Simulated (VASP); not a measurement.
A run of VASP 6.6.1 is set up as follows.

INCAR

```
SYSTEM = Cs
PREC = Accurate
ENCUT = 520
EDIFF = 1E-8
ISMEAR = -1
SIGMA = 0.08
LREAL = .FALSE.
LASPH = .TRUE.
NELM = 80
ALGO = Normal
ISIF = 2
LWAVE = .FALSE.
LCHARG = .FALSE.
GGA = CA
LEFG = .TRUE.
NBANDS = 10
```

KPOINTS

```
Automatic mesh
0
G
  8 8 8
  0 0 0
```

Contents of POSCAR:

```
Cs
1.0
    0.1579334296      4.0273024548      4.0273024548
    4.0273024548      0.1579334296      4.0273024548
    4.0273024548      4.0273024548      0.1579334296
Cs
1
Direct
    0.0000000000      0.0000000000      0.0000000000
```

Potentials or basis: VASP PAW LDA potentials, release 64 (Cs_sv).

Run with:

```bash
$ cat potpaw_LDA.64/Cs_sv/POTCAR > POTCAR
$ mpirun -np 1 vasp_std > vasp.out
```

What does it give for the pressure?

-0.4 GPa.

What does it give for the band gap on the k mesh?

Zero (an odd number of electrons rules out a gap without spin polarisation).

Electric field gradients, principal values (V/Å²):
```tsv
atom	least	middle	greatest (by size)
1 Cs	0.903	0.903	-1.807
```

Caveat: the cell differs from its parent crystal (equal xy, yz and zx shear strains of +4 %); without QUAD_EFG the Cq values of the log hold for a quadrupole moment of 1 mb, not for the nuclei; spin-orbit coupling is left out, which moves the levels of the heavy elements.

The VASP run behind this needed 1.7 min (wall time) on one MPI rank of Intel Xeon Platinum 8259CL (Skylake/Cascade Lake). The host was shared with other jobs.
